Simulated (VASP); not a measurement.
# Si23C24 (a cell with a defect) in VASP: single point with PBEsol

Aim: the single point of Si23C24 (a cell with a defect) with PBEsol.

All numbers are computed with VASP 6.6.1; they aren't measurements. Logs are shortened: lines on timing, memory, paths and dates and some standing lists are left out, and cuts for length are marked.

## 1. The cell of the first run

The cell holds a defect, 94 atoms: a = 9.234 Å, b = 10.663 Å, c = 10.076 Å, α = 90.00°, β = 90.00°, γ = 90.00°.

## 2. Single point, PBEsol, collinear spin

Contents of INCAR:

```
SYSTEM = Si23C24
PREC = Accurate ; ENCUT = 520
EDIFF = 1E-6 ; ISMEAR = -1
SIGMA = 0.05 ; LREAL = Auto
LASPH = .True. ; NELM = 150
ALGO = Normal ; ISIF = 2
LWAVE = .False. ; LCHARG = .False.
ISPIN = 2 ; MAGMOM = 0 0 0 0 0 0 0 0 0 0 0 0 0 0 0 0 0 0 0 0 0 0 0 0 0 0 0 0 0 0 0 0 0 0 0 0 0 0 0 0 0 0 0 0 0 0 0 0.375 0.375 0 0 0.375 0 0 0 0 0 0 0 0 0 0 0 0 0.375 0 0 0 0 0 0 0.375 0.375 0 0 0.375 0.375 0 0 0 0 0 0 0 0 0 0 0 0 0 0 0 0 0
LORBIT = 11 ; GGA = PS
NELECT = 377.0 ; ISYM = 0
NBANDS = 245 ; LUSENCCL = .False.
```

Contents of KPOINTS:

```
Automatic mesh
0
Gamma
  1 1 1
  0.25 0.25 0.25
```

Contents of POSCAR:

```
Si23C24
1.0
    9.2342040000      0.0000000000      0.0000000000
    0.0000000000     10.6627400000      0.0000000000
    0.0000000000      0.0000000000     10.0759470000
Si C
46 48
Direct
    0.9995470000      0.9992750000      0.5004170000
    0.3332430000      0.9986160000      0.4972570000
    0.1672680000      0.2504950000      0.4987320000
    0.0011890000      0.5013050000      0.5007400000
    0.6669900000      0.9998160000      0.5004450000
    0.4987620000      0.2510230000      0.4986950000
    0.1665010000      0.7481540000      0.5001670000
    0.8331240000      0.2503040000      0.4995040000
    0.6643910000      0.5010750000      0.5007020000
    0.5002570000      0.7485590000      0.5002110000
    0.8332840000      0.7498820000      0.4999660000
    0.0023100000      0.1644990000      0.2522420000
    0.1690580000      0.4164820000      0.2519280000
    0.9998150000      0.6662380000      0.2501500000
    0.6649380000      0.1645300000      0.2519700000
    0.4984450000      0.4170650000      0.2522740000
    0.3334170000      0.6667060000      0.2505660000
    0.1663240000      0.9166400000      0.2508710000
    0.8335190000      0.4165160000      0.2511930000
    0.6669810000      0.6669500000      0.2503970000
    0.5000020000      0.9173640000      0.2510560000
    0.8333140000      0.9163980000      0.2503100000
    0.1666810000      0.0827570000      0.7488900000
    0.9995580000      0.3335740000      0.7489580000
    0.4995900000      0.0828500000      0.7491250000
    0.3331590000      0.3327650000      0.7473260000
    0.1666300000      0.5828570000      0.7483550000
    0.9998530000      0.8330740000      0.7500820000
    0.8331640000      0.0833950000      0.7501160000
    0.6666920000      0.3336810000      0.7494020000
    0.4999450000      0.5829760000      0.7486450000
    0.3331620000      0.8321100000      0.7491870000
    0.8332390000      0.5833340000      0.7502020000
    0.6665900000      0.8331680000      0.7501490000
    0.0000290000      0.9997880000      0.0000890000
    0.3331510000      0.0001440000      0.9998980000
    0.1675130000      0.2485330000      0.9984920000
    0.9998480000      0.4996320000      0.9999490000
    0.6662790000      0.9998580000      0.0002420000
    0.4986140000      0.2486850000      0.9990570000
    0.3333320000      0.4994470000      0.9982800000
    0.1664580000      0.7496180000      0.9999210000
    0.8331650000      0.2499180000      0.0003410000
    0.6668880000      0.4999650000      0.0004340000
    0.5001340000      0.7499190000      0.0000820000
    0.8332740000      0.7499100000      0.0002840000
    0.9995300000      0.9991970000      0.1874040000
    0.3329220000      0.9853370000      0.1818620000
    0.1506540000      0.2572610000      0.1803980000
    0.9992090000      0.4999480000      0.1867600000
    0.6669660000      0.9992620000      0.1874250000
    0.5160620000      0.2574710000      0.1808540000
    0.3334540000      0.5002390000      0.1867050000
    0.1654360000      0.7487160000      0.1865720000
    0.8334780000      0.2497890000      0.1878950000
    0.6678550000      0.5012490000      0.1873140000
    0.5008490000      0.7495550000      0.1867630000
    0.8334230000      0.7501620000      0.1875130000
    0.9993240000      0.9995480000      0.6876290000
    0.3330660000      0.9986490000      0.6869560000
    0.1655860000      0.2494460000      0.6875370000
    0.9992740000      0.5003780000      0.6875980000
    0.6668140000      0.9996670000      0.6876600000
    0.5007770000      0.2494830000      0.6878470000
    0.3334100000      0.4994980000      0.7023980000
    0.1657550000      0.7496600000      0.6873400000
    0.8330660000      0.2497980000      0.6869840000
    0.6671450000      0.5003740000      0.6877980000
    0.5005900000      0.7498110000      0.6874600000
    0.8331510000      0.7499410000      0.6875300000
    0.9991460000      0.1651140000      0.4388400000
    0.3330650000      0.1659650000      0.4529400000
    0.1528420000      0.4105260000      0.4335990000
    0.9991110000      0.6669420000      0.4378820000
    0.6674030000      0.1658000000      0.4387960000
    0.5128410000      0.4109990000      0.4340460000
    0.3334920000      0.6808740000      0.4325240000
    0.1651000000      0.9160390000      0.4383130000
    0.8331310000      0.4173030000      0.4388960000
    0.6674130000      0.6670760000      0.4380430000
    0.5016160000      0.9165880000      0.4384900000
    0.8331620000      0.9161860000      0.4382090000
    0.1663600000      0.0822870000      0.9367760000
    0.9989660000      0.3334060000      0.9365070000
    0.4999260000      0.0824860000      0.9370590000
    0.3331690000      0.3320780000      0.9373920000
    0.1658370000      0.5832090000      0.9381540000
    0.9997140000      0.8332140000      0.9379320000
    0.8331810000      0.0832250000      0.9382400000
    0.6673330000      0.3335650000      0.9373450000
    0.5009520000      0.5834280000      0.9385730000
    0.3332440000      0.8321510000      0.9368210000
    0.8334140000      0.5834770000      0.9380070000
    0.6669050000      0.8333730000      0.9379710000
```

Potentials or basis: VASP PAW PBE potentials, release 64 (Si, C).

Launch:

```
$ cat potpaw_PBE.64/Si/POTCAR potpaw_PBE.64/C/POTCAR > POTCAR
$ mpirun -np 1 vasp_std > vasp.out
```

OUTCAR:

```text
SYSTEM = Si23C24
   PREC = Accurate
   ENCUT = 520
   EDIFF = 1E-6
   ISMEAR = -1
   LREAL = Auto
   LASPH = .True.
   NELM = 150
   ISIF = 2
   ISPIN = 2
   LORBIT = 11
   GGA = PS
   NELECT = 377.0
   ISYM = 0

 ion  position               nearest neighbor table
   1  1.000  0.999  0.500-  71 1.87  78 1.88  82 1.88  59 1.89  12 3.06  11 3.07   5 3.07  23 3.07
                            28 3.08  18 3.08  22 3.08  29 3.08   2 3.08   8 3.09   7 3.09   3 3.09
   2  0.333  0.999  0.497-  72 1.84  81 1.88  78 1.88  60 1.91  21 3.05  18 3.05  10 3.08   1 3.08
                             5 3.08   7 3.08   3 3.09   6 3.10  32 3.10  23 3.10  25 3.10
   3  0.167  0.250  0.499-  73 1.83  72 1.84  71 1.90  61 1.90  13 3.05  12 3.05   6 3.06  26 3.06
                             4 3.08   8 3.09  24 3.09  23 3.09   2 3.09   1 3.09
   4  0.001  0.501  0.501-  73 1.83  74 1.88  62 1.88  79 1.90   7 3.04  27 3.05  11 3.07  24 3.07
                            14 3.08  33 3.08   3 3.08  13 3.08  19 3.09   8 3.09   9 3.11
   5  0.667  1.000  0.500-  81 1.87  75 1.88  82 1.88  63 1.89  15 3.06   1 3.07  25 3.07  11 3.08
                            21 3.08  29 3.08   8 3.08  34 3.08   2 3.08  22 3.08  10 3.09   6 3.10
   6  0.499  0.251  0.499-  76 1.83  72 1.84  75 1.90  64 1.91  16 3.05   3 3.06  26 3.06  15 3.06
                             9 3.07   8 3.09  30 3.09   2 3.10  25 3.10   5 3.10
   7  0.167  0.748  0.500-  77 1.83  74 1.88  66 1.89  78 1.90   4 3.04  27 3.06  17 3.07  32 3.08
                            11 3.08  14 3.08  10 3.08   2 3.08  28 3.09  18 3.09   1 3.09
   8  0.833  0.250  0.500-  75 1.88  79 1.88  71 1.88  67 1.89  19 3.07  24 3.08  15 3.08  12 3.08
                             5 3.08  30 3.08   3 3.09   1 3.09   6 3.09  29 3.09   4 3.09   9 3.09
   9  0.664  0.501  0.501-  76 1.83  80 1.88  68 1.89  79 1.90  10 3.04  31 3.05  16 3.07   6 3.07
[... 109 lines left out ...]
  81  0.502  0.917  0.438-   5 1.87   2 1.88  21 1.89  10 1.90
  82  0.833  0.916  0.438-  11 1.88   1 1.88   5 1.88  22 1.89
  83  0.166  0.082  0.937-  37 1.88  35 1.88  36 1.88  23 1.89
[... 9 lines left out ...]
  93  0.833  0.583  0.938-  46 1.88  38 1.88  44 1.88  33 1.89
  94  0.667  0.833  0.938-  39 1.88  46 1.88  45 1.89  34 1.89

IMPORTANT INFORMATION: All symmetrisations will be switched off!
NOSYMM: (Re-)initialisation of all symmetry stuff for point group C_1.

----------------------------------------------------------------------------------------

                                     Primitive cell

  volume of cell :     992.0971

  direct lattice vectors                    reciprocal lattice vectors
     9.234204000  0.000000000  0.000000000     0.108293037  0.000000000  0.000000000
     0.000000000 10.662740000  0.000000000     0.000000000  0.093784524  0.000000000
     0.000000000  0.000000000 10.075947000     0.000000000  0.000000000  0.099246254

  length of vectors
     9.234204000 10.662740000 10.075947000     0.108293037  0.093784524  0.099246254

  position of ions in fractional coordinates (direct lattice)
     0.999547000  0.999275000  0.500417000
     0.333243000  0.998616000  0.497257000
     0.167268000  0.250495000  0.498732000
     0.001189000  0.501305000  0.500740000
     0.666990000  0.999816000  0.500445000
     0.498762000  0.251023000  0.498695000
[... 86 lines left out ...]
     0.833414000  0.583477000  0.938007000
     0.666905000  0.833373000  0.937971000

  ion indices of the primitive-cell ions
   primitive index   ion index
                 1           1
                 2           2
                 3           3
                 4           4
                 5           5
                 6           6
[... 86 lines left out ...]
                93          93
                94          94

----------------------------------------------------------------------------------------

 KPOINTS: Automatic mesh

Automatic generation of k-mesh.
[... 72 lines left out ...]
   AEXX    =    0.0000 exact exchange contribution
   IVDW    =     0    specifies the selected vdW correction
   LEPSILON=     F    determine dielectric tensor
   LRPA    =     F    only Hartree local field effects (RPA)
 spin polarized calculation
  energy-cutoff  :      520.00
  volume of cell :      992.10
 maximum number of plane-waves:     26706
 NGX is ok and might be reduce to    70

 number of electron     377.0000018 magnetization       4.9996816

 Free energy of the ion-electron system (eV)
  ---------------------------------------------------
  ext. energy  EPLUGINS =         0.00000000
  ---------------------------------------------------
  free energy    TOTEN  =      -728.26728151 eV

  energy without entropy =     -728.20270452  energy(sigma->0) =     -728.23499301

 E-fermi :   8.1265     XC(G=0): -11.3744

 val. band max:        8.0783318289   @ k =  -0.2500  -0.2500   0.2500
 cond. band min:       8.1750672725   @ k =  -0.2500   0.2500  -0.2500
 fundamental gap:      0.0967354436
 Fermi energy:         8.1264740615

 spin component 1

 k-point     1 :       0.2500    0.2500    0.2500
  band No.  band energies     occupation
      1      -7.5718      1.00000
      2      -7.0704      1.00000
      3      -6.9597      1.00000
      4      -6.8065      1.00000
      5      -6.4529      1.00000
      6      -6.3598      1.00000
[... 801 lines left out ...]
    199      11.2025      0.00000
    200      11.3086      0.00000
 Fermi energy:         8.1264740615

 spin component 2

 k-point     1 :       0.2500    0.2500    0.2500
  band No.  band energies     occupation
      1      -7.5357      1.00000
      2      -7.0320      1.00000
      3      -6.9166      1.00000
      4      -6.7579      1.00000
      5      -6.4048      1.00000
      6      -6.3110      1.00000
[... 801 lines left out ...]
    199      11.2338      0.00000
    200      11.3532      0.00000
 [bands above 200 left out]

------------------------ aborting loop because EDIFF is reached ----------------------------------------

  FORCE on cell =-STRESS in cart. coord.  units (eV):
  Direction    XX          YY          ZZ          XY          YZ          ZX
  --------------------------------------------------------------------------------------
  -------------------------------------------------------------------------------------
  Total       16.4022990     20.0473259     19.5367847      0.4672334      0.1433627      0.0679202
  in kB       26.4887307     32.3752310     31.5507374      0.7545540      0.2315222      0.1096871
  external PRESSURE =      30.1382330 kB  Pullay stress =       0.0000000 kB

 VOLUME and BASIS-vectors are now :
 -----------------------------------------------------------------------------
  energy-cutoff  :      520.00
  volume of cell :      992.10
      direct lattice vectors                 reciprocal lattice vectors
     9.234204000  0.000000000  0.000000000     0.108293037  0.000000000  0.000000000
     0.000000000 10.662740000  0.000000000     0.000000000  0.093784524  0.000000000
     0.000000000  0.000000000 10.075947000     0.000000000  0.000000000  0.099246254

 POSITION                                       TOTAL-FORCE (eV/Angst)
 -----------------------------------------------------------------------------------
      9.23002     10.65501      5.04218        -0.000014     -0.001895      0.019606
      3.07723     10.64798      5.01034        -0.010370      0.037627      0.010896
      1.54459      2.67096      5.02520         0.037699     -0.027449      0.010206
      0.01098      5.34528      5.04543         0.070987      0.005020      0.020850
      6.15912     10.66078      5.04246         0.005800     -0.006449      0.023464
      4.60567      2.67659      5.02482        -0.023487     -0.110205      0.036818
[... 86 lines left out ...]
      7.69591      6.22146      9.45131        -0.014643      0.004504     -0.006189
      6.15834      8.88604      9.45095        -0.005173     -0.004599      0.002170
 -----------------------------------------------------------------------------------
    total drift:                               -0.021758     -0.019467      0.013109

  FREE ENERGIE OF THE ION-ELECTRON SYSTEM (eV)
  ---------------------------------------------------
  free  energy   TOTEN  =      -728.2672815125 eV

  energy  without entropy=     -728.2027045166  energy(sigma->0) =     -728.23499301

 total charge

# of ion       s       p       d       tot
------------------------------------------
    1        0.713   0.981   0.000   1.694
    2        0.712   0.981   0.000   1.692
    3        0.713   0.993   0.000   1.705
    4        0.713   0.988   0.000   1.701
    5        0.713   0.980   0.000   1.693
    6        0.712   0.990   0.000   1.703
[... 86 lines left out ...]
   93        0.835   1.703   0.000   2.538
   94        0.834   1.704   0.000   2.538
--------------------------------------------------
tot         73.071 125.820   0.000 198.891

 magnetization (x)

# of ion       s       p       d       tot
------------------------------------------
    1        0.001   0.006   0.000   0.007
    2       -0.002  -0.004   0.000  -0.006
    3       -0.004  -0.007   0.000  -0.010
    4       -0.001  -0.000   0.000  -0.002
    5        0.001   0.006   0.000   0.007
    6       -0.004  -0.007   0.000  -0.010
[... 86 lines left out ...]
   93        0.000   0.001   0.000   0.002
   94        0.000   0.001   0.000   0.001
--------------------------------------------------
tot          0.194   2.302   0.000   2.495
```

It took 7.9 min on 1 × NVIDIA H100 80GB with 1 thread of AMD EPYC 7R13 (Zen 3), shared host; peak memory 2.6 GiB.

Results:

```yaml
Free_energy: -728.2673 eV
Largest_force: 0.144 eV/Å
Net_moment: 5.00 μB per cell
Site_moments: Si +0.01, -0.01, -0.00, +0.00 (each value once); C +0.00, +0.28, +0.18, +0.02, +0.19, +0.03, +0.01, +0.30, +0.26, +0.25, +0.29, +0.04 (each value once) μB
Valence_electrons_inside_the_program's_atomic_spheres: Si 1.69, 1.71, 1.70, 1.68 (each value once); C 2.54, 2.46, 2.45, 2.52, 2.53, 2.50, 2.47 (each value once)
```

Forces in eV/Å, atoms in the order of the input:
```
Si   0.000 -0.002  0.020
Si  -0.010  0.038  0.011
Si   0.038 -0.027  0.010
Si   0.071  0.005  0.021
Si   0.006 -0.006  0.023
Si  -0.023 -0.110  0.037
Si  -0.034  0.010  0.023
Si   0.033 -0.032  0.016
Si   0.068  0.100  0.077
Si   0.025  0.004  0.033
Si  -0.012  0.002  0.023
Si  -0.053  0.018 -0.089
Si  -0.047  0.016 -0.077
Si  -0.027 -0.037 -0.035
Si  -0.017  0.067 -0.032
Si  -0.020 -0.023 -0.120
Si  -0.007 -0.029 -0.066
Si  -0.013  0.017 -0.026
Si  -0.029 -0.007 -0.068
Si  -0.031  0.003 -0.030
Si  -0.015 -0.011 -0.028
Si   0.001 -0.001 -0.027
Si  -0.011 -0.002  0.014
Si   0.000 -0.003  0.009
Si  -0.009 -0.007 -0.003
Si   0.009 -0.036  0.028
Si  -0.016  0.006  0.021
Si  -0.012 -0.003  0.012
Si  -0.010 -0.003  0.006
Si   0.002 -0.011  0.022
Si   0.021  0.017  0.020
Si   0.001  0.004  0.005
Si  -0.001  0.000  0.014
Si  -0.005  0.004 -0.002
Si   0.009  0.000  0.014
Si  -0.009  0.015  0.006
Si  -0.010  0.014  0.024
Si   0.002 -0.004  0.014
Si   0.009  0.012 -0.014
Si   0.028  0.007  0.006
Si   0.005 -0.012  0.013
Si  -0.007  0.002 -0.008
Si   0.021  0.003  0.022
Si   0.006 -0.007  0.005
Si   0.000 -0.007 -0.003
Si   0.008 -0.005  0.001
C    0.015 -0.007  0.015
C    0.028  0.010  0.030
C    0.065 -0.031  0.049
C    0.036  0.097  0.057
C    0.000 -0.003  0.024
C   -0.031  0.005  0.056
C    0.026  0.021  0.034
C    0.016  0.042  0.035
C    0.005 -0.046  0.032
C   -0.025 -0.081  0.013
C    0.043 -0.032  0.021
C    0.009  0.018  0.005
C    0.022 -0.009 -0.019
C    0.019 -0.005 -0.009
C   -0.009  0.011  0.007
C    0.000  0.001 -0.013
C    0.012 -0.001 -0.007
C   -0.004  0.014 -0.043
C   -0.017  0.016 -0.029
C    0.014  0.005 -0.004
C    0.007  0.007 -0.014
C   -0.004 -0.002 -0.036
C   -0.002 -0.009 -0.013
C    0.018  0.005 -0.010
C   -0.036  0.066  0.014
C    0.030 -0.013 -0.006
C   -0.050  0.009  0.030
C    0.005  0.013 -0.006
C   -0.028 -0.019 -0.010
C    0.003 -0.003 -0.021
C   -0.002 -0.031  0.009
C    0.002  0.002  0.003
C   -0.019 -0.016 -0.017
C   -0.006 -0.016  0.004
C   -0.018 -0.030 -0.017
C   -0.002  0.014  0.004
C    0.010  0.014 -0.004
C    0.008 -0.012  0.030
C    0.001 -0.012 -0.006
C   -0.008  0.016 -0.018
C   -0.011  0.012  0.003
C    0.001  0.003 -0.001
C   -0.008 -0.001 -0.002
C   -0.013  0.002 -0.048
C   -0.010 -0.004 -0.028
C   -0.009  0.006 -0.010
C   -0.015  0.005 -0.006
C   -0.005 -0.005  0.002
```

Caveat: the cell carries a net charge on a neutralising background, which shifts energy and pressure; the cell is charged against a uniform background, so pressure and absolute levels hang on convention; the PAW data sets were made with another functional, which shifts forces and pressure a little.
